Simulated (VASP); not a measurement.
# SiO2 (P6_222) in VASP: further runs

The runs below take SiO2 through relaxation of shape and atoms at fixed volume, with r2SCAN.

Program: VASP 6.6.1. These are calculated values, not measurements. Logs are shortened: lines on timing, memory, paths and dates and some standing lists are left out, and cuts for length are marked.

**1. The cell of the first run**

Symmetry: P6_222, No. 180, hexagonal system. Conventional cell: a = 5.007 Å, b = 5.007 Å, c = 5.486 Å, α = 90.00°, β = 90.00°, γ = 120.00°. Within 2.1 Å of Si (site symmetry 222) lie 4 O at 1.59 Å. O (site symmetry 2) has 2 Si at 1.59 Å within 2.1 Å.

**2. Relaxation of shape and atoms at fixed volume, r2SCAN (13.24 Å³/atom)**

POSCAR reads:

```
SiO2
1.0
    5.0074133045      0.0000000000      0.0000000000
   -2.5037066523      4.3365471290      0.0000000000
    0.0000000000      0.0000000000      5.4857388953
Si O
3 6
Direct
    0.5000000000      0.5000000000      0.3333333333
    0.0000000000      0.5000000000      0.6666666667
    0.5000000000      0.0000000000      0.0000000000
    0.2081992188      0.7918007812      0.8333333333
    0.4163984376      0.2081992188      0.1666666667
    0.2081992188      0.4163984376      0.5000000000
    0.7918007812      0.2081992188      0.8333333333
    0.5836015624      0.7918007812      0.1666666667
    0.7918007812      0.5836015624      0.5000000000
```

INCAR.step1 reads:

```
PREC = Accurate
ENCUT = 660
ISMEAR = 0
SIGMA = 0.02
LREAL = F
LASPH = T
NELM = 120
GGA = PE
ALGO = Normal
EDIFF = 1E-5
LWAVE = T
LCHARG = F
GGA_COMPAT = F
IBRION = 2
ISIF = 3
EDIFFG = -0.005
NELMIN = 4
NSW = 100
```

INCAR.step2 reads:

```
PREC = Accurate
ENCUT = 660
EDIFF = 1E-7
ISMEAR = 0
SIGMA = 0.02
LREAL = F
LASPH = T
NELM = 120
ALGO = Normal
ISIF = 4
LWAVE = F
LCHARG = F
METAGGA = R2SCAN
LMIXTAU = T
IBRION = 2
NSW = 50
EDIFFG = -0.01
ISTART = 1
GGA_COMPAT = F
NELMIN = 4
```

KPOINTS reads:

```
regular mesh
0
Gamma
  6 6 4
```

Potentials or basis: VASP PAW PBE potentials, release 64 (Si, O).

Started as:

```
cat potpaw_PBE.64/Si/POTCAR potpaw_PBE.64/O/POTCAR > POTCAR
cp INCAR.step1 INCAR
mpirun -np 1 vasp_std > vasp.out
cp INCAR.step2 INCAR
mpirun -np 1 vasp_std > vasp.out
```

OUTCAR:

```text
PREC = Accurate
   ENCUT = 660
   EDIFF = 1E-7
   ISMEAR = 0
   LREAL = F
   LASPH = T
   NELM = 120
   ISIF = 4
   METAGGA = R2SCAN
   IBRION = 2
   NSW = 50
   EDIFFG = -0.01
   ISTART = 1
   NELMIN = 4

 ion  position               nearest neighbor table
   1  0.500  0.500  0.333-   5 1.59   8 1.59   6 1.59   9 1.59   3 3.10   3 3.10   2 3.10   2 3.10

   2  0.000  0.500  0.667-   4 1.59   7 1.59   6 1.59   9 1.59   3 3.10   3 3.10   1 3.10   1 3.10

   3  0.500  0.000  0.000-   4 1.59   7 1.59   5 1.59   8 1.59   2 3.10   2 3.10   1 3.10   1 3.10

   4  0.208  0.792  0.833-   2 1.59   3 1.59
   5  0.416  0.208  0.167-   1 1.59   3 1.59
   6  0.208  0.416  0.500-   1 1.59   2 1.59
   7  0.792  0.208  0.833-   2 1.59   3 1.59
   8  0.584  0.792  0.167-   1 1.59   3 1.59
   9  0.792  0.584  0.500-   1 1.59   2 1.59

  LATTYP: Found a hexagonal cell.
 ALAT       =     5.0074133045
 C/A-ratio  =     1.0955234892

  Lattice vectors:

 A1 = (   5.0074133045,   0.0000000000,   0.0000000000)
 A2 = (  -2.5037066523,   4.3365471290,   0.0000000000)
 A3 = (   0.0000000000,   0.0000000000,   5.4857388953)

Analysis of symmetry for initial positions (statically):
=====================================================================
 Subroutine PRICEL returns:
 Original cell was already a primitive cell.

 Routine SETGRP: Setting up the symmetry group for a
 hexagonal supercell.

 Subroutine GETGRP returns: Found 12 space group operations
 (whereof  4 operations were pure point group operations)
 out of a pool of 24 trial point group operations.

The static configuration has the point symmetry D_2 .
 The point group associated with its full space group is D_6 .

Analysis of symmetry for dynamics (positions and initial velocities):
=====================================================================
 Subroutine PRICEL returns:
 Original cell was already a primitive cell.

 Routine SETGRP: Setting up the symmetry group for a
 hexagonal supercell.

 Subroutine GETGRP returns: Found 12 space group operations
 (whereof  4 operations were pure point group operations)
 out of a pool of 24 trial point group operations.

The dynamic configuration has the point symmetry D_2 .
 The point group associated with its full space group is D_6 .

 Subroutine INISYM returns: Found 12 space group operations
 (whereof  4 operations are pure point group operations),
 and found     1 'primitive' translations

----------------------------------------------------------------------------------------

                                     Primitive cell

  volume of cell :     119.1222

  direct lattice vectors                    reciprocal lattice vectors
     5.007413304  0.000000000  0.000000000     0.199703907  0.115299104  0.000000000
    -2.503706652  4.336547129  0.000000000     0.000000000  0.230598209  0.000000000
     0.000000000  0.000000000  5.485738895     0.000000000  0.000000000  0.182290849

  length of vectors
     5.007413304  5.007413305  5.485738895     0.230598209  0.230598209  0.182290849

  position of ions in fractional coordinates (direct lattice)
     0.500000000  0.500000000  0.333333333
     0.000000000  0.500000000  0.666666667
     0.500000000  0.000000000  0.000000000
     0.208199219  0.791800781  0.833333333
     0.416398438  0.208199219  0.166666667
     0.208199219  0.416398438  0.500000000
     0.791800781  0.208199219  0.833333333
     0.583601562  0.791800781  0.166666667
     0.791800781  0.583601562  0.500000000

  ion indices of the primitive-cell ions
   primitive index   ion index
                 1           1
                 2           2
                 3           3
                 4           4
                 5           5
                 6           6
                 7           7
                 8           8
                 9           9

----------------------------------------------------------------------------------------

 KPOINTS: regular mesh

Automatic generation of k-mesh.
 Grid dimensions read from file:
 generate k-points for:    6    6    4

 Generating k-lattice:

  Cartesian coordinates                     Fractional coordinates (reciprocal lattice)
     0.033283984  0.019216517  0.000000000     0.166666667  0.000000000  0.000000000
     0.000000000  0.038433035  0.000000000     0.000000000  0.166666667  0.000000000
     0.000000000  0.000000000  0.045572712     0.000000000  0.000000000  0.250000000

  Length of vectors
     0.038433035  0.038433035  0.045572712

  Shift w.r.t. Gamma in fractional coordinates (k-lattice)
     0.000000000  0.000000000  0.000000000

 Subroutine IBZKPT returns following result:
 ===========================================

 Found     21 irreducible k-points:

 Following reciprocal coordinates:
            Coordinates               Weight
  0.000000  0.000000  0.000000      1.000000
  0.166667 -0.000000  0.000000      6.000000
  0.333333 -0.000000  0.000000      6.000000
  0.500000  0.000000  0.000000      3.000000
  0.166667  0.166667  0.000000      6.000000
  0.333333  0.166667  0.000000     12.000000
[... 13 lines left out ...]
  0.333333  0.166667  0.500000     12.000000
  0.333333  0.333333  0.500000      2.000000
   k-points           NKPTS =     21   k-points in BZ     NKDIM =     21   number of bands    NBANDS=     29
   number of dos      NEDOS =    301   number of ions     NIONS =      9
   total plane-waves  NPLWV =  84672
   dimension x,y,z NGX =    42 NGY =   42 NGZ =   48
   dimension x,y,z NGXF=    84 NGYF=   84 NGZF=   96
   ions per type =               3   6
   NGX,Y,Z   is equivalent  to a cutoff of  13.94, 13.94, 14.55 a.u.
   NGXF,Y,Z  is equivalent  to a cutoff of  27.89, 27.89, 29.09 a.u.
 SYSTEM =  unknown system
   PREC   = accura    normal or accurate (medium, high low for compatibility)
   ISTART =      1    job   : 0-new  1-cont  2-samecut
   ICHARG =      0    charge: 1-file 2-atom 10-const
   ISPIN  =      1    spin polarized calculation?
   LNONCOLLINEAR =      F non collinear calculations
   LSORBIT =      F    spin-orbit coupling
   LASPH  =      T    aspherical Exc in radial PAW
   ENCUT  =  660.0 eV  48.51 Ry    6.96 a.u.  10.49 10.49 11.49*2*pi/ulx,y,z
   NELM   =    120;   NELMIN=  4; NELMDL=  0     # of ELM steps
   EDIFF  = 0.1E-06   stopping-criterion for ELM
   LREAL  =      F    real-space projection
   EDIFFG = -.1E-01   stopping-criterion for IOM
   NSW    =     50    number of steps for IOM
   IBRION =      2    ionic relax: 0-MD 1-quasi-New 2-CG
   NFREE  =      1    steps in history (QN), initial steepest desc. (CG)
   ISIF   =      4    stress and relaxation
   ISYM   =      2    0-nonsym 1-usesym 2-fastsym
   POTIM  = 0.5000    time-step for ionic-motion
   TEBEG  =    0.0;   TEEND  =   0.0 temperature during run
   PSTRESS=    0.0 pullay stress
   NELECT =      48.0000    total number of electrons
   NUPDOWN=      -1.0000    fix difference up-down
   EMIN   =  10.00;   EMAX   =-10.00  energy-range for DOS
   EFERMI =   0.00;   METHOD = LEGACY
   ISMEAR =     0;   SIGMA  =   0.02  broadening in eV -4-tet -1-fermi 0-gaus
   EFERMI_NEDOS =   21; number of points for ismear=-14 and -15
   IALGO  =     38    algorithm
   IMIX   =      4    mixing-type and parameters
     AMIX     =   0.40;   BMIX     =  1.00
     AMIX_MAG =   1.60;   BMIX_MAG =  1.00
  volume/ion in A,a.u.               =      13.24        89.32
  Fermi-wavevector in a.u.,A,eV,Ry     =   1.209180  2.285019 19.893306  1.462117
  Thomas-Fermi vector in A             =   2.344765
   LORBIT       =      0    0 simple, 1 ext, 2 COOP (PROOUT), +10 PAW based schemes
   METAGGA = R2SCAN    functional components
   LHFCALC =     F    Hartree Fock is set to
   AEXX    =    0.0000 exact exchange contribution
   IVDW    =     0    specifies the selected vdW correction
   LEPSILON=     F    determine dielectric tensor
   LRPA    =     F    only Hartree local field effects (RPA)
 conjugate gradient relaxation of ions
 non-spin polarized calculation
 Gauss-broadening in eV      SIGMA  =   0.02
  energy-cutoff  :      660.00
  volume of cell :      119.12
 maximum number of plane-waves:      4620
 NGX is ok and might be reduce to    42

--------------------------------------- Ionic step        1  -------------------------------------------

 number of electron      47.9999994 magnetization

 Free energy of the ion-electron system (eV)
  ---------------------------------------------------
  ext. energy  EPLUGINS =         0.00000000
  ---------------------------------------------------
  free energy    TOTEN  =       -89.32740258 eV

  energy without entropy =      -89.32740258  energy(sigma->0) =      -89.32740258

------------------------ aborting loop because EDIFF is reached ----------------------------------------

  FORCE on cell =-STRESS in cart. coord.  units (eV):
  Direction    XX          YY          ZZ          XY          YZ          ZX
  --------------------------------------------------------------------------------------
  -------------------------------------------------------------------------------------
  Total        4.4623330      4.4623330      4.5223132     -0.0000000      0.0000000      0.0000000
  in kB       60.0177791     60.0177791     60.8245044     -0.0000000      0.0000000      0.0000000
  external PRESSURE =      60.2866875 kB  Pullay stress =       0.0000000 kB
[... 200 lines left out ...]
  energy  without entropy=      -89.3418332257  energy(sigma->0) =      -89.34183323

--------------------------------------- Ionic step        6  -------------------------------------------

 number of electron      48.0000000 magnetization

 Free energy of the ion-electron system (eV)
  ---------------------------------------------------
  ext. energy  EPLUGINS =         0.00000000
  ---------------------------------------------------
  free energy    TOTEN  =       -89.34207142 eV

  energy without entropy =      -89.34207142  energy(sigma->0) =      -89.34207142

 E-fermi :   0.3851     XC(G=0):  -9.3537

 val. band max:        0.2906137963   @ k =   0.0000   0.0000   0.5000
 cond. band min:       6.6966805560   @ k =   0.0000   0.0000   0.0000
 fundamental gap:      6.4060667597
 Fermi energy:         0.3850582686

 k-point     1 :       0.0000    0.0000    0.0000
  band No.  band energies     occupation
      1     -20.2493      2.00000
      2     -18.7593      2.00000
      3     -18.7593      2.00000
      4     -18.1241      2.00000
      5     -18.1241      2.00000
      6     -18.1164      2.00000
[... 697 lines left out ...]
  FREE ENERGIE OF THE ION-ELECTRON SYSTEM (eV)
  ---------------------------------------------------
  free  energy   TOTEN  =       -89.3420714246 eV

  energy  without entropy=      -89.3420714246  energy(sigma->0) =      -89.34207142

 reached required accuracy - stopping structural energy minimisation
```

It took 74 min on 1 thread of Oxide Virtual Turin-like, shared host; peak memory 0.31 GiB.

What came out:

```
Free energy                  : -89.3421 eV
Energy gained by relaxing    : 1.6 meV/atom
Ionic steps                  : 6
Pressure after relaxing      : 4.6 GPa
Largest force after relaxing : 0.004 eV/Å
Band gap on the k mesh       : 6.41 eV (least direct gap 6.57 eV)
```

Forces on the atoms (eV/Å):
```
Si   0.000  0.000  0.000
Si   0.000  0.000  0.000
Si   0.000  0.000  0.000
O   -0.004  0.002  0.000
O   -0.004 -0.002  0.000
O    0.000 -0.004  0.000
O    0.004 -0.002  0.000
O    0.004  0.002  0.000
O    0.000  0.004  0.000
```

Step by step:
```
step  energy change (eV)  largest force (eV/Å)  pressure (GPa)  volume (Å³)
   1              0.0000                0.2352            6.03       119.12
   2             -0.0115                0.1022            5.23       119.12
   3             -0.0142                0.0024            4.62       119.12
   4             -0.0142                0.0022            4.65       119.12
   5             -0.0144                0.0030            4.63       119.12
   6             -0.0147                0.0044            4.60       119.12
```

Final structure:
```yaml
crystal:
  lattice:
    - [4.99745, 0.00000, 0.00000]
    - [-2.49872, 4.32792, 0.00000]
    - [0.00000, 0.00000, 5.50764]
  atoms:
    - { symbol: Si, position: [0.50000, 0.50000, 0.33333] }
    - { symbol: Si, position: [0.00000, 0.50000, 0.66667] }
    - { symbol: Si, position: [0.50000, 0.00000, 0.00000] }
    - { symbol: O, position: [0.20586, 0.79414, 0.83333] }
    - { symbol: O, position: [0.41172, 0.20586, 0.16667] }
    - { symbol: O, position: [0.20586, 0.41172, 0.50000] }
    - { symbol: O, position: [0.79414, 0.20586, 0.83333] }
    - { symbol: O, position: [0.58828, 0.79414, 0.16667] }
    - { symbol: O, position: [0.79414, 0.58828, 0.50000] }
```

Caveat: the PAW data sets were made with another functional, which shifts forces and pressure a little.

**3. Relaxation of shape and atoms at fixed volume, r2SCAN (14.46 Å³/atom)**

This run uses another cell than the first one, of 14.46 Å³/atom.

POSCAR reads:

```
SiO2
1.0
    5.1632948157      0.0000000000      0.0000000000
   -2.5816474078      4.4715444776      0.0000000000
    0.0000000000      0.0000000000      5.6382235983
Si O
3 6
Direct
    0.5000000000      0.5000000000      0.3333333333
    0.0000000000      0.5000000000      0.6666666667
    0.5000000000      0.0000000000      0.0000000000
    0.2106191526      0.7893808474      0.8333333333
    0.4212383053      0.2106191526      0.1666666667
    0.2106191526      0.4212383053      0.5000000000
    0.7893808474      0.2106191526      0.8333333333
    0.5787616947      0.7893808474      0.1666666667
    0.7893808474      0.5787616947      0.5000000000
```

INCAR.step1 reads:

```
SYSTEM = SiO2
ALGO = Normal
EDIFF = 1E-5
EDIFFG = -0.005
ENCUT = 660
GGA = PE
GGA_COMPAT = .FALSE.
IBRION = 2
ISIF = 3
ISMEAR = 0
LASPH = .TRUE.
LCHARG = .FALSE.
LREAL = .FALSE.
LWAVE = .TRUE.
NELM = 120
NELMIN = 4
NSW = 100
PREC = Accurate
SIGMA = 0.02
```

INCAR.step2 reads:

```
SYSTEM = SiO2
ALGO = Normal
EDIFF = 1E-7
EDIFFG = -0.01
ENCUT = 660
GGA_COMPAT = .FALSE.
IBRION = 2
ISIF = 4
ISMEAR = 0
ISTART = 1
LASPH = .TRUE.
LCHARG = .FALSE.
LMIXTAU = .TRUE.
LREAL = .FALSE.
LWAVE = .FALSE.
METAGGA = R2SCAN
NELM = 120
NELMIN = 4
NSW = 50
PREC = Accurate
SIGMA = 0.02
```

KPOINTS reads:

```
k-points
0
G
  6 6 4
  0 0 0
```

Potentials or basis: VASP PAW PBE potentials, release 64 (Si, O).

Started as:

```
cat potpaw_PBE.64/Si/POTCAR potpaw_PBE.64/O/POTCAR > POTCAR
cp INCAR.step1 INCAR
mpirun -np 1 vasp_std > vasp.out
cp INCAR.step2 INCAR
mpirun -np 1 vasp_std > vasp.out
```

Wall time 49 min (1 thread of Oxide Virtual Turin-like, shared host); peak memory 0.36 GiB.

The run converged. Its results:

```
Free energy                  : -89.2353 eV
Energy gained by relaxing    : 1.4 meV/atom
Ionic steps                  : 3
Pressure after relaxing      : -7.9 GPa
Largest force after relaxing : 0.009 eV/Å
Band gap on the k mesh       : 6.03 eV (least direct gap 6.25 eV)
```

Forces in eV/Å, atoms in the order of the input:
```
Si   0.000  0.000  0.000
Si   0.000  0.000  0.000
Si   0.000  0.000  0.000
O   -0.008  0.005  0.000
O   -0.008 -0.005  0.000
O    0.000 -0.009  0.000
O    0.008 -0.005  0.000
O    0.008  0.005  0.000
O    0.000  0.009  0.000
```

Stress tensor (GPa, compression positive):
```
-7.81  0.00  0.00
 0.00 -7.81  0.00
 0.00  0.00 -7.97
```

The path:
| step | energy change (eV) | largest force (eV/Å) | pressure (GPa) | volume (Å³) |
| --- | --- | --- | --- | --- |
| 1 | 0.0000 | 0.2148 | -8.93 | 130.17 |
| 2 | -0.0099 | 0.1039 | -8.40 | 130.17 |
| 3 | -0.0128 | 0.0094 | -7.87 | 130.17 |

Final structure:
```
CELL_PARAMETERS angstrom
5.16387 0.00000 0.00000
-2.58193 4.47204 0.00000
0.00000 0.00000 5.63698
ATOMIC_POSITIONS crystal
Si 0.50000 0.50000 0.33333
Si 0.00000 0.50000 0.66667
Si 0.50000 0.00000 0.00000
O 0.21297 0.78703 0.83333
O 0.42594 0.21297 0.16667
O 0.21297 0.42594 0.50000
O 0.78703 0.21297 0.83333
O 0.57406 0.78703 0.16667
O 0.78703 0.57406 0.50000
```

Levels at points of the mesh, in eV from the valence-band top:
```csv
k point,band 20,band 21,band 22,band 23,band 24,band 25,band 26,band 27,band 28,band 29
"(0.00, 0.00, 0.00)",-0.89,-0.89,-0.41,-0.41,-0.22,6.03,9.49,9.49,9.65,9.65
"(0.50, 0.00, 0.00)",-1.12,-1.12,-1.00,-0.32,0.00,8.14,8.91,10.10,10.25,10.39
"(0.00, 0.00, 0.50)",-1.83,-1.04,-0.28,-0.01,-0.01,7.86,7.86,9.16,10.20,10.20
"(0.50, 0.00, 0.50)",-1.31,-0.89,-0.71,-0.70,-0.31,8.93,9.38,9.76,9.94,10.18
```

Caveat: the PAW data sets were made with another functional, which shifts forces and pressure a little. A k mesh can miss the band edges.
